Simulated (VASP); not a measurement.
# Te2W in VASP: further runs

The runs below take Te2W through single point, with PBE+D3(BJ).

All numbers are computed with VASP 6.6.1; they aren't measurements. Logs are shortened: lines on timing, memory, paths and dates and some standing lists are left out, and cuts for length are marked.

## (1) The cell of the first run

The cell holds a slab with vacuum, 3 atoms: a = 3.510 Å, b = 3.510 Å, c = 32.000 Å, α = 90.00°, β = 90.00°, γ = 120.00°.

## (2) Single point, PBE+D3(BJ)

File INCAR:

```
SYSTEM = Te2W
ALGO = Normal
DIPOL = 0.5 0.5 0.500
EDIFF = 1E-6
ENCUT = 400
GGA = PE
GGA_COMPAT = .FALSE.
IDIPOL = 3
ISIF = 2
ISMEAR = 0
IVDW = 12
LASPH = .TRUE.
LCHARG = .TRUE.
LDIPOL = .TRUE.
LELF = .TRUE.
LREAL = .FALSE.
LVACPOTAV = .TRUE.
LVHAR = .TRUE.
LWAVE = .FALSE.
NBANDS = 20
NELM = 120
NELMDL = -8
PREC = Accurate
SIGMA = 0.02
```

File KPOINTS:

```
k-points
0
G
  9 9 1
  0 0 0
```

File POSCAR:

```
Te2W
1.0
    3.5100976923      0.0000000000      0.0000000000
   -1.7550488462      3.0398337713      0.0000000000
    0.0000000000      0.0000000000     32.0000000000
W Te
1 2
Direct
    0.0000000000      0.0000000000      0.5000000000
    0.3333333333      0.6666666667      0.5569970934
    0.3333333333      0.6666666667      0.4430029066
```

Potentials or basis: VASP PAW PBE potentials, release 64 (W_sv, Te).

Launch:

```console
$ cat potpaw_PBE.64/W_sv/POTCAR potpaw_PBE.64/Te/POTCAR > POTCAR
$ mpirun -np 1 vasp_std > vasp.out
```

OUTCAR:

```text
SYSTEM = Te2W
   EDIFF = 1E-6
   ENCUT = 400
   GGA = PE
   ISIF = 2
   ISMEAR = 0
   IVDW = 12
   LASPH = .TRUE.
   LREAL = .FALSE.
   NELM = 120
   NELMDL = -8
   PREC = Accurate
 IVDW          = 12

 ion  position               nearest neighbor table
   1  0.000  0.000  0.500-   2 2.73   3 2.73   2 2.73   3 2.73   2 2.73   3 2.73
   2  0.333  0.667  0.557-   1 2.73   1 2.73   1 2.73   3 3.65
   3  0.333  0.667  0.443-   1 2.73   1 2.73   1 2.73   2 3.65

  LATTYP: Found a hexagonal cell.
 ALAT       =     3.5100976923
 C/A-ratio  =     9.1165553797

  Lattice vectors:

 A1 = (   3.5100976923,   0.0000000000,   0.0000000000)
 A2 = (  -1.7550488462,   3.0398337713,   0.0000000000)
 A3 = (   0.0000000000,   0.0000000000,  32.0000000000)

Analysis of symmetry for initial positions (statically):
=====================================================================
 Subroutine PRICEL returns:
 Original cell was already a primitive cell.

 Routine SETGRP: Setting up the symmetry group for a
 hexagonal supercell.

 Subroutine GETGRP returns: Found 12 space group operations
 (whereof 12 operations were pure point group operations)
 out of a pool of 24 trial point group operations.

The static configuration has the point symmetry D_3h.

Analysis of symmetry for dynamics (positions and initial velocities):
=====================================================================
 Subroutine PRICEL returns:
 Original cell was already a primitive cell.

 Routine SETGRP: Setting up the symmetry group for a
 hexagonal supercell.

 Subroutine GETGRP returns: Found 12 space group operations
 (whereof 12 operations were pure point group operations)
 out of a pool of 24 trial point group operations.

The dynamic configuration has the point symmetry D_3h.

 Subroutine INISYM returns: Found 12 space group operations
 (whereof 12 operations are pure point group operations),
 and found     1 'primitive' translations

----------------------------------------------------------------------------------------

                                     Primitive cell

  volume of cell :     341.4436

  direct lattice vectors                    reciprocal lattice vectors
     3.510097692  0.000000000  0.000000000     0.284892356  0.164482678  0.000000000
    -1.755048846  3.039833771  0.000000000     0.000000000  0.328965356  0.000000000
     0.000000000  0.000000000 32.000000000     0.000000000  0.000000000  0.031250000

  length of vectors
     3.510097692  3.510097692 32.000000000     0.328965356  0.328965356  0.031250000

  position of ions in fractional coordinates (direct lattice)
     0.000000000  0.000000000  0.500000000
     0.333333333  0.666666667  0.556997093
     0.333333333  0.666666667  0.443002907

  ion indices of the primitive-cell ions
   primitive index   ion index
                 1           1
                 2           2
                 3           3

----------------------------------------------------------------------------------------

 KPOINTS: k-points

Automatic generation of k-mesh.
 Grid dimensions read from file:
 generate k-points for:    9    9    1

 Generating k-lattice:

  Cartesian coordinates                     Fractional coordinates (reciprocal lattice)
     0.031654706  0.018275853  0.000000000     0.111111111  0.000000000  0.000000000
     0.000000000  0.036551706  0.000000000     0.000000000  0.111111111  0.000000000
     0.000000000  0.000000000  0.031250000     0.000000000  0.000000000  1.000000000

  Length of vectors
     0.036551706  0.036551706  0.031250000

  Shift w.r.t. Gamma in fractional coordinates (k-lattice)
     0.000000000  0.000000000  0.000000000

 Subroutine IBZKPT returns following result:
 ===========================================

 Found     12 irreducible k-points:

 Following reciprocal coordinates:
            Coordinates               Weight
  0.000000  0.000000  0.000000      1.000000
  0.111111  0.000000  0.000000      6.000000
  0.222222  0.000000  0.000000      6.000000
  0.333333  0.000000  0.000000      6.000000
  0.444444  0.000000  0.000000      6.000000
  0.111111  0.111111  0.000000      6.000000
  0.222222  0.111111  0.000000     12.000000
  0.333333  0.111111  0.000000     12.000000
  0.444444  0.111111  0.000000      6.000000
  0.222222  0.222222  0.000000      6.000000
  0.333333  0.222222  0.000000     12.000000
  0.333333  0.333333  0.000000      2.000000
   k-points           NKPTS =     12   k-points in BZ     NKDIM =     12   number of bands    NBANDS=     20
   number of dos      NEDOS =    301   number of ions     NIONS =      3
   total plane-waves  NPLWV = 120960
   dimension x,y,z NGX =    24 NGY =   24 NGZ =  210
   dimension x,y,z NGXF=    48 NGYF=   48 NGZF=  420
   ions per type =               1   2
   NGX,Y,Z   is equivalent  to a cutoff of  11.37, 11.37, 10.91 a.u.
   NGXF,Y,Z  is equivalent  to a cutoff of  22.73, 22.73, 21.82 a.u.
 SYSTEM =  Te2W
   PREC   = accura    normal or accurate (medium, high low for compatibility)
   ISTART =      0    job   : 0-new  1-cont  2-samecut
   ICHARG =      2    charge: 1-file 2-atom 10-const
   ISPIN  =      1    spin polarized calculation?
   LNONCOLLINEAR =      F non collinear calculations
   LSORBIT =      F    spin-orbit coupling
   LASPH  =      T    aspherical Exc in radial PAW
   ENCUT  =  400.0 eV  29.40 Ry    5.42 a.u.   5.72  5.72 52.18*2*pi/ulx,y,z
   NELM   =    120;   NELMIN=  2; NELMDL= -8     # of ELM steps
   EDIFF  = 0.1E-05   stopping-criterion for ELM
   LREAL  =      F    real-space projection
   EDIFFG = 0.1E-04   stopping-criterion for IOM
   NSW    =      0    number of steps for IOM
   IBRION =     -1    ionic relax: 0-MD 1-quasi-New 2-CG
   NFREE  =      0    steps in history (QN), initial steepest desc. (CG)
   ISIF   =      2    stress and relaxation
   ISYM   =      2    0-nonsym 1-usesym 2-fastsym
   POTIM  = 0.5000    time-step for ionic-motion
   TEBEG  =    0.0;   TEEND  =   0.0 temperature during run
   PSTRESS=    0.0 pullay stress
   NELECT =      26.0000    total number of electrons
   NUPDOWN=      -1.0000    fix difference up-down
   EMIN   =  10.00;   EMAX   =-10.00  energy-range for DOS
   EFERMI =   0.00;   METHOD = LEGACY
   ISMEAR =     0;   SIGMA  =   0.02  broadening in eV -4-tet -1-fermi 0-gaus
   EFERMI_NEDOS =   21; number of points for ismear=-14 and -15
   IALGO  =     38    algorithm
   IMIX   =      4    mixing-type and parameters
     AMIX     =   0.40;   BMIX     =  1.00
     AMIX_MAG =   1.60;   BMIX_MAG =  1.00
  volume/ion in A,a.u.               =     113.81       768.06
  Fermi-wavevector in a.u.,A,eV,Ry     =   0.693894  1.311269  6.551048  0.481488
  Thomas-Fermi vector in A             =   1.776235
   LORBIT       =      0    0 simple, 1 ext, 2 COOP (PROOUT), +10 PAW based schemes
   GGA     = PE    functional components
   LHFCALC =     F    Hartree Fock is set to
   AEXX    =    0.0000 exact exchange contribution
   IVDW    =    12    specifies the selected vdW correction
   LEPSILON=     F    determine dielectric tensor
   LRPA    =     F    only Hartree local field effects (RPA)
 non-spin polarized calculation
 Gauss-broadening in eV      SIGMA  =   0.02
  energy-cutoff  :      400.00
  volume of cell :      341.44
 maximum number of plane-waves:      6224
 NGX is ok and might be reduce to    24
   NGX = 11   NGY = 11   NGZ =105

 dipolmoment           0.000000      0.000000      0.000000 electrons x Angstroem

 number of electron      26.0000001 magnetization

 dipolmoment           0.000000      0.000000     -0.000000 electrons x Angstroem

 Free energy of the ion-electron system (eV)
  ---------------------------------------------------
  ext. energy  EPLUGINS =         0.00000000
  ---------------------------------------------------
  free energy    TOTEN  =       -19.41990223 eV

  energy without entropy =      -19.41990223  energy(sigma->0) =      -19.41990223

 E-fermi :  -1.7143     XC(G=0):  -2.6882

 val. band max:       -1.8874877879   @ k =   0.3333   0.3333   0.0000
 cond. band min:      -0.6956214910   @ k =   0.3333   0.3333   0.0000
 fundamental gap:      1.1918662970
 Fermi energy:        -1.7143358045

 k-point     1 :       0.0000    0.0000    0.0000
  band No.  band energies     occupation
      1     -75.8053      2.00000
      2     -40.0372      2.00000
      3     -39.9695      2.00000
      4     -39.9695      2.00000
      5     -15.0261      2.00000
      6     -13.8657      2.00000
[... 12 lines left out ...]
     19       2.3345      0.00000
     20       2.7980      0.00000

 k-point     2 :       0.1111    0.0000    0.0000
  band No.  band energies     occupation
      1     -75.8048      2.00000
      2     -40.0345      2.00000
      3     -39.9827      2.00000
      4     -39.9726      2.00000
      5     -14.8408      2.00000
      6     -13.7437      2.00000
[... 12 lines left out ...]
     19       2.5504      0.00000
     20       3.0095      0.00000

 k-point     3 :       0.2222    0.0000    0.0000
  band No.  band energies     occupation
      1     -75.8037      2.00000
      2     -40.0278      2.00000
      3     -40.0158      2.00000
      4     -39.9806      2.00000
      5     -14.3151      2.00000
      6     -13.4001      2.00000
[... 12 lines left out ...]
     19       3.1550      0.00000
     20       3.5969      0.00000

 k-point     4 :       0.3333    0.0000    0.0000
  band No.  band energies     occupation
      1     -75.8024      2.00000
      2     -40.0533      2.00000
      3     -40.0202      2.00000
      4     -39.9896      2.00000
      5     -13.5637      2.00000
      6     -12.9231      2.00000
[... 12 lines left out ...]
     19       3.6960      0.00000
     20       3.9085      0.00000

 k-point     5 :       0.4444    0.0000    0.0000
  band No.  band energies     occupation
      1     -75.8016      2.00000
      2     -40.0775      2.00000
      3     -40.0152      2.00000
      4     -39.9955      2.00000
      5     -12.8994      2.00000
      6     -12.5301      2.00000
[... 12 lines left out ...]
     19       3.7980      0.00000
     20       4.2691      0.00000

 k-point     6 :       0.1111    0.1111    0.0000
  band No.  band energies     occupation
      1     -75.8041      2.00000
      2     -40.0298      2.00000
      3     -40.0047      2.00000
      4     -39.9793      2.00000
      5     -14.4847      2.00000
      6     -13.5103      2.00000
[... 12 lines left out ...]
     19       2.9753      0.00000
     20       3.4111      0.00000

 k-point     7 :       0.2222    0.1111    0.0000
  band No.  band energies     occupation
      1     -75.8028      2.00000
      2     -40.0373      2.00000
      3     -40.0227      2.00000
      4     -39.9905      2.00000
      5     -13.8391      2.00000
      6     -13.0934      2.00000
[... 12 lines left out ...]
     19       3.7434      0.00000
     20       4.1447      0.00000

 k-point     8 :       0.3333    0.1111    0.0000
  band No.  band energies     occupation
      1     -75.8018      2.00000
      2     -40.0656      2.00000
      3     -40.0163      2.00000
      4     -40.0004      2.00000
      5     -13.0960      2.00000
      6     -12.6354      2.00000
[... 12 lines left out ...]
     19       4.2116      0.00000
     20       4.4594      0.00000

 k-point     9 :       0.4444    0.1111    0.0000
  band No.  band energies     occupation
      1     -75.8013      2.00000
      2     -40.0768      2.00000
      3     -40.0138      2.00000
      4     -40.0044      2.00000
      5     -12.7150      2.00000
      6     -12.4166      2.00000
[... 12 lines left out ...]
     19       4.7456      0.00000
     20       4.9175      0.00000

 k-point    10 :       0.2222    0.2222    0.0000
  band No.  band energies     occupation
      1     -75.8018      2.00000
      2     -40.0556      2.00000
      3     -40.0168      2.00000
      4     -40.0078      2.00000
      5     -13.1786      2.00000
      6     -12.6779      2.00000
[... 12 lines left out ...]
     19       4.2025      0.00000
     20       4.5504      0.00000

 k-point    11 :       0.3333    0.2222    0.0000
  band No.  band energies     occupation
      1     -75.8012      2.00000
      2     -40.0644      2.00000
      3     -40.0221      2.00000
      4     -40.0130      2.00000
      5     -12.6292      2.00000
      6     -12.3477      2.00000
[... 12 lines left out ...]
     19       4.0848      0.00000
     20       4.9807      0.00000

 k-point    12 :       0.3333    0.3333    0.0000
  band No.  band energies     occupation
      1     -75.8010      2.00000
      2     -40.0534      2.00000
      3     -40.0412      2.00000
      4     -40.0117      2.00000
      5     -12.4288      2.00000
      6     -12.2224      2.00000
[... 12 lines left out ...]
     19       3.1095      0.00000
     20       5.1463      0.00000

------------------------ aborting loop because EDIFF is reached ----------------------------------------

 vacuum level on the upper side and lower side of the slab       (xc-potential included)        -0.160        -0.160

 Edisp (eV)   -1.16577

 E8    (eV) :    -0.5826

  FORCE on cell =-STRESS in cart. coord.  units (eV):
  Direction    XX          YY          ZZ          XY          YZ          ZX
  --------------------------------------------------------------------------------------
  -------------------------------------------------------------------------------------
  Total      -0.00917    -0.00917     0.04362     0.00000    -0.00000    -0.00000
  in kB      -0.04302    -0.04302     0.20467     0.00000    -0.00000    -0.00000
  external pressure =        0.04 kB  Pullay stress =        0.00 kB

 VOLUME and BASIS-vectors are now :
 -----------------------------------------------------------------------------
  energy-cutoff  :      400.00
  volume of cell :      341.44
      direct lattice vectors                 reciprocal lattice vectors
     3.510097692  0.000000000  0.000000000     0.284892356  0.164482678  0.000000000
    -1.755048846  3.039833771  0.000000000     0.000000000  0.328965356  0.000000000
     0.000000000  0.000000000 32.000000000     0.000000000  0.000000000  0.031250000

 POSITION                                       TOTAL-FORCE (eV/Angst)
 -----------------------------------------------------------------------------------
      0.00000      0.00000     16.00000        -0.000000      0.000000      0.000000
     -0.00000      2.02656     17.82391         0.000000     -0.000000      0.017373
     -0.00000      2.02656     14.17609         0.000000      0.000000     -0.017373
 -----------------------------------------------------------------------------------
    total drift:                                0.000000     -0.000000     -0.000000

  FREE ENERGIE OF THE ION-ELECTRON SYSTEM (eV)
  ---------------------------------------------------
  free  energy   TOTEN  =       -20.5856700622 eV

  energy  without entropy=      -20.5856700622  energy(sigma->0) =      -20.58567006

 vacuum level on the upper side and lower side of the slab         2.767         2.767
```

Run time: 85 s. Hardware: 1 thread of Intel Xeon 8481C, shared host; peak memory 0.35 GiB.

Results:

```yaml
Free_energy: -20.5857 eV
Largest_force: 0.017 eV/Å
Band_gap_on_the_k_mesh: 1.19 eV
Dispersion_energy_per_atom: -0.389 eV
Ionisation_potential_of_the_upper_face: 4.65 eV
```

Forces in eV/Å, atoms in the order of the input:
```
W    0.000  0.000  0.000
Te   0.000  0.000  0.017
Te   0.000  0.000 -0.017
```

Caveat: spin-orbit coupling is left out, which moves the levels of the heavy elements.

(Continued in part 2 of 2.)
